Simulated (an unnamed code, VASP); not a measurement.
# Two plane-wave programs on HfO2

File POSCAR:

```
HfO2
1.0
    3.0959370320      0.0000000000      0.0000000000
   -1.5479685160      2.6811601182      0.0000000000
    0.0000000000      0.0000000000     29.6840926408
Hf O
1 2
Direct
    0.3333333333      0.6666666667      0.3031926934
    0.6666666667      0.3333333333      0.3420375765
    0.6666666667      0.3333333333      0.2643478104
```

INCAR.step1

```
SYSTEM = HfO2
PREC     = Accurate       ! precision mode
ENCUT    = 520            ! plane-wave cutoff, eV
EDIFF    = 1E-5           ! SCF threshold, eV
ISMEAR   = 0              ! smearing method
SIGMA    = 0.01           ! smearing width, eV
LREAL    = .False.        ! projectors in reciprocal space
LASPH    = .True.         ! aspherical terms in the spheres
NELM     = 100            ! most SCF steps
ALGO     = Normal         ! electronic algorithm
ISIF     = 2              ! what is computed and relaxed
LWAVE    = .True.         ! write WAVECAR
LCHARG   = .False.        ! write CHGCAR
LDIPOL   = .True.       
IDIPOL   = 3            
DIPOL    = 0.5 0.5 0.303
NBANDS   = 18             ! bands
GGA      = PE             ! functional
```

INCAR.step2

```
SYSTEM = HfO2
PREC     = Accurate       ! precision mode
ENCUT    = 520            ! plane-wave cutoff, eV
EDIFF    = 1E-6           ! SCF threshold, eV
ISMEAR   = 0              ! smearing method
SIGMA    = 0.01           ! smearing width, eV
LREAL    = .False.        ! projectors in reciprocal space
LASPH    = .True.         ! aspherical terms in the spheres
NELM     = 100            ! most SCF steps
ALGO     = Normal         ! electronic algorithm
ISIF     = 2              ! what is computed and relaxed
LWAVE    = .False.        ! write WAVECAR
LCHARG   = .False.        ! write CHGCAR
LDIPOL   = .True.       
IDIPOL   = 3            
DIPOL    = 0.5 0.5 0.303
GGA      = PE             ! functional
LHFCALC  = .True.         ! exact exchange
AEXX     = 0.25           ! exact-exchange fraction
PRECFOCK = Normal       
NBANDS   = 18             ! bands
ISTART   = 1
```

The input KPOINTS:

```
Automatic mesh
0
Gamma
  6 6 1
  0 0 0
```

Input for the unnamed code:

```yaml
crystal:
  lattice:
    - [3.095937032, 0.0, 0.0]
    - [-1.547968516, 2.6811601182, 0.0]
    - [0.0, 0.0, 29.6840926408]
  atoms:
    - { symbol: Hf, position: [0.3333333333, 0.6666666667, 0.3031926934] }
    - { symbol: O, position: [0.6666666667, 0.3333333333, 0.3420375765] }
    - { symbol: O, position: [0.6666666667, 0.3333333333, 0.2643478104] }
  periodic: [true, true, false]
kpoints:
  mp_grid: { grid: [6, 6, 1] }
  band_path:
    path:
      - [0.0, 0.0, 0.0]
      - [0.5, 0.0, 0.0]
      - [0.3333333333, 0.3333333333, 0.0]
      - [0.15625, 0.15625, 0.0]
      - [0.255208, 0.255208, 0.0]
      - [0.2333333333, 0.2333333333, 0.0]
    npoints: 1
hamiltonian:
  xc: pbe0
scf:
  occupations: { method: fixed }
  n_extra_bands: 4
output:
  forces: true
  stress: true
  eigenvalues: true
```

Alike in both runs: task single point; functional PBE0; k mesh 6 × 6 × 1; no spin polarisation.

|  | VASP | unnamed code |
| --- | --- | --- |
| version | VASP 6.6.1 | unnamed code |
| potentials or method | VASP PAW PBE potentials, release 64 (Hf_pv, O) | plane waves, PAW |
| plane-wave cutoff (eV) | 520 | 420 |
| occupations | gaussian, width 0.01 eV | fixed |
| valence electrons in the cell | 22 | 38 |

The unnamed code gave:

| Quantity | Value |
| --- | --- |
| gap on the k mesh at the Fermi level (eV) | 4.37 |
| rms of the force components (eV/Å) | 0.093 |

Q: What did VASP give for the same quantities?

A: gap on the k mesh at the Fermi level (eV): 4.31; rms of the force components (eV/Å): 0.193.

Atom by atom the forces differ by 0.100 eV/Å (rms over components). VASP's potentials hold 22 valence electrons a cell and the unnamed code's 38, so a difference there can come from the potentials and not from the codes. The unnamed code's warnings: stress exchange threshold loose, stress scf threshold loose.

Neither program's run includes spin-orbit coupling.

How long it took:

- unnamed code: 23 s of wall time on 1 NVIDIA H100 GPU, with 2 threads of an AMD EPYC 7R13 (Zen 3).

Each run was timed once on a shared host, so it is rough. A run may also have computed things that aren't shown. The unnamed code was a development build. These times show the scale of the cost.
